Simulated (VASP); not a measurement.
A run of VASP 6.6.1:

File INCAR:

```
PREC     = Accurate       # precision mode
ENCUT    = 500            # plane-wave cutoff, eV
EDIFF    = 1E-6           # SCF threshold, eV
ISMEAR   = 0              # smearing method
SIGMA    = 0.01           # smearing width, eV
LREAL    = False          # projectors in reciprocal space
LASPH    = True           # aspherical terms in the spheres
NELM     = 120            # most SCF steps
ALGO     = Normal         # electronic algorithm
ISIF     = 2              # what is computed and relaxed
LWAVE    = False          # write WAVECAR
LCHARG   = False          # write CHGCAR
GGA      = PE             # functional
NBANDS   = 20             # bands
GGA_COMPAT= False
```

KPOINTS

```
regular mesh
0
Gamma
  5 5 3
```

The input POSCAR:

```
SnSe2
1.0
    3.8362391461      0.0000000000      0.0000000000
   -1.9181195731      3.3222807430      0.0000000000
    0.0000000000      0.0000000000      6.1766369459
Sn Se
1 2
Direct
    0.0000000000      0.0000000000      0.0000000000
    0.3333333333      0.6666666667      0.2490000000
    0.6666666667      0.3333333333      0.7510000000
```

Potentials or basis: VASP PAW PBE potentials, release 64 (Sn_d, Se).

Launch:

```bash
$ cat potpaw_PBE.64/Sn_d/POTCAR potpaw_PBE.64/Se/POTCAR > POTCAR
$ mpirun -np 1 vasp_std > vasp.out
```

Hardware: 1 thread of Intel Xeon 8481C, with other jobs on the host.

Q: How long does it take, and how much memory?

A: Wall time 18 s on 1 thread of Intel Xeon 8481C (shared host), peak memory 0.19 GiB. Counts: scf iterations 12, k points 12.
